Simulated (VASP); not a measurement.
Runs of VASP 6.6.1 on Sn. The structure is that of space group I4/mmm (No. 139), or close to it. The cells are those of the table. 

```csv
task,cell,cutoff (eV),gap on the mesh (eV),pressure (GPa)
single point,"a = 3.281 Å, angles 115.4, 115.4, 98.1°, 1 atom",520,none,0.0
single point,"a = 3.346 Å, angles 115.5, 115.5, 97.9°, 1 atom",520,none,-2.8
single point,"a = 3.206 Å, angles 114.7, 114.7, 99.5°, 1 atom",520,none,3.8
single point,"a = 3.313 Å, angles 115.4, 115.4, 98.1°, 1 atom",520,none,(a)
single point,"a = 3.243 Å, angles 115.0, 115.0, 99.0°, 1 atom",520,none,1.7
relaxation of shape and atoms at fixed volume,"relaxed from a = 3.209 Å, angles 115.0, 115.0, 99.0°, 1 atom",600,none,3.8
```

Alike in all rows: level PBEsol; potentials or basis VASP PAW PBE potentials, release 64 (Sn_d); no spin polarisation; k mesh 16 × 16 × 16; smearing gaussian 0.1 eV.

Task: Estimate the missing entries.

Result: (a) -1.5.

Caveats: the PAW data sets were made with another functional, which shifts forces and pressure a little; spin-orbit coupling is left out, which moves the levels of the heavy elements; the cell stands under pressure (at least some runs).

A k mesh can miss the band edges, and the runs leave out spin-orbit coupling on Sn.

A gap of «none» marks levels without a gap at the run's occupations.

Wall times: PBEsol single point (5 runs), 45 s to 5 min each; PBEsol cell relaxation, 3.3 min. They ran on one MPI rank of Intel Xeon Platinum 8259CL (Skylake/Cascade Lake). Launch command: `mpirun -np 1 vasp_std > vasp.out`. The times give a sense of scale, and aren't a controlled comparison. The hosts were shared with other jobs.
